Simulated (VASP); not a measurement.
# Cr (Im-3m) in VASP: settings compared, part 2 of 2

VASP 6.6.1.

### 3 Electric field gradients, PBE, collinear spin, ferromagnetic start

INCAR reads:

```
SYSTEM = Cr
  PREC = Accurate
  ENCUT = 400
  EDIFF = 1E-8
  ISMEAR = -5
  SIGMA = 0.1
  LREAL = .False.
  LASPH = .True.
  NELM = 200
  ALGO = Normal
  ISIF = 2
  LWAVE = .False.
  LCHARG = .False.
  ISPIN = 2
  MAGMOM = 3
  LORBIT = 11
  LMAXMIX = 4
  GGA = PE
  LEFG = .True.
  NBANDS = 16
  GGA_COMPAT = .False.
```

KPOINTS reads:

```
Automatic mesh
0
Gamma
  15 15 15
  0 0 0
```

POSCAR reads:

```
Cr
1.0
   -1.4844496776      1.4844496776      1.4844496776
    1.4844496776     -1.4844496776      1.4844496776
    1.4844496776      1.4844496776     -1.4844496776
Cr
1
Direct
    0.0000000000      0.0000000000      0.0000000000
```

Potentials or basis: VASP PAW PBE potentials, release 64 (Cr_pv).

Run with:

```console
> cat potpaw_PBE.64/Cr_pv/POTCAR > POTCAR
> mpirun -np 1 vasp_std > vasp.out
```

OUTCAR:

```text
SYSTEM = Cr
   PREC = Accurate
   ENCUT = 400
   EDIFF = 1E-8
   ISMEAR = -5
   LREAL = .False.
   LASPH = .True.
   NELM = 200
   ISIF = 2
   ISPIN = 2
   LORBIT = 11
   GGA = PE

 ion  position               nearest neighbor table
   1  0.000  0.000  0.000-

  LATTYP: Found a body centered cubic cell.
 ALAT       =     2.9688993552

  Lattice vectors:

 A1 = (  -1.4844496776,   1.4844496776,   1.4844496776)
 A2 = (   1.4844496776,  -1.4844496776,   1.4844496776)
 A3 = (   1.4844496776,   1.4844496776,  -1.4844496776)

Analysis of symmetry for initial positions (statically):
=====================================================================
 Subroutine PRICEL returns:
 Original cell was already a primitive cell.

 Routine SETGRP: Setting up the symmetry group for a
 body centered cubic supercell.

 Subroutine GETGRP returns: Found 48 space group operations
 (whereof 48 operations were pure point group operations)
 out of a pool of 48 trial point group operations.

The static configuration has the point symmetry O_h .

Analysis of symmetry for dynamics (positions and initial velocities):
=====================================================================
 Subroutine PRICEL returns:
 Original cell was already a primitive cell.

 Routine SETGRP: Setting up the symmetry group for a
 body centered cubic supercell.

 Subroutine GETGRP returns: Found 48 space group operations
 (whereof 48 operations were pure point group operations)
 out of a pool of 48 trial point group operations.

The dynamic configuration has the point symmetry O_h .

Analysis of structural, dynamic, and magnetic symmetry:
[... 627 lines left out ...]
 [... further k-points ...]

 spin component 2

 k-point     1 :       0.0000    0.0000    0.0000
  band No.  band energies     occupation
      1     -33.6053      1.00000
      2     -33.6053      1.00000
      3     -33.6053      1.00000
      4       1.9018      1.00000
      5       8.5067      1.00000
      6       8.5067      1.00000
[... 435 lines left out ...]
      5       7.2845      1.00000
      6       8.2536      1.00086
[... 8 lines left out ...]
     15      36.7210      0.00000
     16      40.8692      0.00000

 [... further k-points ...]
[... 5 lines left out ...]
  --------------------------------------------------------------------------------------
  -------------------------------------------------------------------------------------
  Total       -2.1374791     -2.1374791     -2.1374791      0.0000000     -0.0000000     -0.0000000
  in kB     -261.7315256   -261.7315256   -261.7315256      0.0000000     -0.0000000     -0.0000000
  external PRESSURE =    -261.7315256 kB  Pullay stress =       0.0000000 kB

 VOLUME and BASIS-vectors are now :
 -----------------------------------------------------------------------------
  energy-cutoff  :      400.00
  volume of cell :       13.08
      direct lattice vectors                 reciprocal lattice vectors
    -1.484449678  1.484449678  1.484449678     0.000000000  0.336825160  0.336825160
     1.484449678 -1.484449678  1.484449678     0.336825160  0.000000000  0.336825160
     1.484449678  1.484449678 -1.484449678     0.336825160  0.336825160  0.000000000

 POSITION                                       TOTAL-FORCE (eV/Angst)
 -----------------------------------------------------------------------------------
      0.00000      0.00000      0.00000         0.000000     -0.000000      0.000000
 -----------------------------------------------------------------------------------
    total drift:                                0.000000      0.000000      0.000000

  FREE ENERGIE OF THE ION-ELECTRON SYSTEM (eV)
  ---------------------------------------------------
  free  energy   TOTEN  =        -9.3785091436 eV

  energy  without entropy=       -9.3785091436  energy(sigma->0) =       -9.37850914

 Electric field gradients (V/A^2)
---------------------------------------------------------------------
 ion       V_xx      V_yy      V_zz      V_xy      V_xz      V_yz
---------------------------------------------------------------------
   1      -0.000     0.000    -0.000    -0.004    -0.004    -0.004
---------------------------------------------------------------------

 Electric field gradients after diagonalization (V/A^2)
 (convention: |V_zz| > |V_xx| > |V_yy|)
----------------------------------------------------------------------
 ion       V_xx      V_yy      V_zz     asymmetry (V_yy - V_xx)/ V_zz
----------------------------------------------------------------------
   1       0.004     0.004    -0.008       0.000
----------------------------------------------------------------------

           NMR quadrupolar parameters

 Cq : quadrupolar parameter    Cq=e*Q*V_zz/h
 eta: asymmetry parameters     (V_yy - V_xx)/ V_zz
 Q  : nuclear electric quadrupole moment in mb (millibarn)
----------------------------------------------------------------------
 ion       Cq(MHz)       eta       Q (mb)
----------------------------------------------------------------------
   1      -0.000       0.000       1.000
----------------------------------------------------------------------

 total charge

# of ion       s       p       d       tot
------------------------------------------
    1        0.397   6.335   4.079  10.811

 magnetization (x)

# of ion       s       p       d       tot
------------------------------------------
    1       -0.000  -0.000   0.000   0.000
```

It took 60 s on 1 thread of Intel Xeon (Emerald Rapids), shared host; peak memory 0.17 GiB.

What came out:

| Item | Value |
| --- | --- |
| Free energy | -9.3785 eV |
| Pressure | -26.2 GPa |
| Band gap on the k mesh | zero (filled and empty bands overlap) |
| Net moment | 0.00 μB per cell |
| Largest electric field gradient by atom | under 0.05 V/Å² on every atom |
| Valence electrons inside the program's atomic spheres | Cr 10.81 |

Caveat: the cell stands under tension; the moments typed at the start vanished in this run; tetrahedron occupations give inexact forces and stress in metals.

### 4 Electric field gradients, PBE, collinear spin, ferromagnetic start

INCAR reads:

```
PREC     = Accurate       # precision mode
ENCUT    = 400            # plane-wave cutoff, eV
EDIFF    = 1E-8           # SCF threshold, eV
ISMEAR   = -1             # smearing method
SIGMA    = 0.05           # smearing width, eV
LREAL    = F              # projectors in reciprocal space
LASPH    = T              # aspherical terms in the spheres
NELM     = 200            # most SCF steps
ALGO     = Normal         # electronic algorithm
ISIF     = 2              # what is computed and relaxed
LWAVE    = F              # write WAVECAR
LCHARG   = F              # write CHGCAR
ISPIN    = 2              # spin polarisation
MAGMOM   = 3              # initial moments
LORBIT   = 11             # projections on sites
LMAXMIX  = 4              # l up to which the mixer works
GGA      = PE             # functional
LEFG     = T            
NBANDS   = 16             # bands
GGA_COMPAT= F
```

KPOINTS reads:

```
regular mesh
0
Gamma
  15 15 15
```

POSCAR is that of step 3.

Potentials or basis: VASP PAW PBE potentials, release 64 (Cr_pv).

Run with:

```console
> cat potpaw_PBE.64/Cr_pv/POTCAR > POTCAR
> mpirun -np 1 vasp_std > vasp.out
```

OUTCAR:

```text
PREC = Accurate
   ENCUT = 400
   EDIFF = 1E-8
   ISMEAR = -1
   LREAL = F
   LASPH = T
   NELM = 200
   ISIF = 2
   ISPIN = 2
   LORBIT = 11
   GGA = PE

 ion  position               nearest neighbor table
   1  0.000  0.000  0.000-

  LATTYP: Found a body centered cubic cell.
 ALAT       =     2.9688993552

  Lattice vectors:

 A1 = (  -1.4844496776,   1.4844496776,   1.4844496776)
 A2 = (   1.4844496776,  -1.4844496776,   1.4844496776)
 A3 = (   1.4844496776,   1.4844496776,  -1.4844496776)

Analysis of symmetry for initial positions (statically):
[... 1144 lines left out ...]

 Electric field gradients (V/A^2)
---------------------------------------------------------------------
 ion       V_xx      V_yy      V_zz      V_xy      V_xz      V_yz
---------------------------------------------------------------------
   1      -0.000    -0.000    -0.000    -0.004    -0.004    -0.004
---------------------------------------------------------------------

 Electric field gradients after diagonalization (V/A^2)
 (convention: |V_zz| > |V_xx| > |V_yy|)
----------------------------------------------------------------------
 ion       V_xx      V_yy      V_zz     asymmetry (V_yy - V_xx)/ V_zz
----------------------------------------------------------------------
   1       0.004     0.004    -0.008       0.000
----------------------------------------------------------------------

           NMR quadrupolar parameters

 Cq : quadrupolar parameter    Cq=e*Q*V_zz/h
 eta: asymmetry parameters     (V_yy - V_xx)/ V_zz
 Q  : nuclear electric quadrupole moment in mb (millibarn)
----------------------------------------------------------------------
 ion       Cq(MHz)       eta       Q (mb)
----------------------------------------------------------------------
   1      -0.000       0.000       1.000
----------------------------------------------------------------------

 total charge

# of ion       s       p       d       tot
------------------------------------------
    1        0.397   6.333   4.083  10.812

 magnetization (x)

# of ion       s       p       d       tot
------------------------------------------
    1        0.000   0.000   0.000   0.000
```

OSZICAR:

```text
N       E                     dE             d eps       ncg     rms          rms(c)
DAV:   1     0.702283108970E+02    0.70228E+02   -0.53838E+03  7912   0.694E+02
DAV:   2    -0.853097823431E+01   -0.78759E+02   -0.75326E+02  8400   0.217E+02
DAV:   3    -0.980362271645E+01   -0.12726E+01   -0.12694E+01  8704   0.313E+01
DAV:   4    -0.980828515612E+01   -0.46624E-02   -0.46624E-02  8992   0.186E+00
DAV:   5    -0.980832070482E+01   -0.35549E-04   -0.35548E-04  8760   0.146E-01    0.167E+01
DAV:   6    -0.932691456579E+01    0.48141E+00   -0.25148E+00  7912   0.267E+01    0.371E+00
DAV:   7    -0.937926574206E+01   -0.52351E-01   -0.17500E-01  8024   0.325E+00    0.213E+00
DAV:   8    -0.938110060765E+01   -0.18349E-02   -0.46453E-03  8808   0.904E-01    0.989E-01
DAV:   9    -0.937799571499E+01    0.31049E-02   -0.15752E-03  8552   0.498E-01    0.272E-01
DAV:  10    -0.937823664586E+01   -0.24093E-03   -0.39144E-04  8048   0.233E-01    0.721E-02
DAV:  11    -0.937827868279E+01   -0.42037E-04   -0.11304E-05  8744   0.423E-02    0.235E-02
DAV:  12    -0.937828025473E+01   -0.15719E-05   -0.80476E-06  8192   0.226E-02    0.799E-03
DAV:  13    -0.937827867337E+01    0.15814E-05   -0.78572E-07  8424   0.894E-03    0.448E-03
DAV:  14    -0.937827761292E+01    0.10604E-05   -0.23559E-07  8488   0.473E-03    0.785E-04
DAV:  15    -0.937827770299E+01   -0.90071E-07   -0.13831E-08  7760   0.129E-03    0.272E-04
DAV:  16    -0.937827772180E+01   -0.18800E-07   -0.18851E-09  4024   0.375E-04    0.123E-04
DAV:  17    -0.937827773621E+01   -0.14413E-07   -0.28801E-10  3968   0.173E-04    0.306E-05
DAV:  18    -0.937827773886E+01   -0.26491E-08   -0.16184E-11  3952   0.363E-05
   1 F= -.93782777E+01 E0= -.93736042E+01  d E =-.934713E-02  mag=     0.0000
```

Wall time 44 s (1 thread of Intel Xeon 8481C, shared host); peak memory 0.14 GiB.

Results:

```yaml
Free_energy: -9.3783 eV
Pressure: -26.1 GPa
Band_gap_on_the_k_mesh: zero (filled and empty bands overlap)
Net_moment: 0.00 μB per cell
Largest_electric_field_gradient_by_atom: under 0.05 V/Å² on every atom
Valence_electrons_inside_the_program's_atomic_spheres: Cr 10.81
```

Caveat: the cell stands under tension; the moments typed at the start vanished in this run.
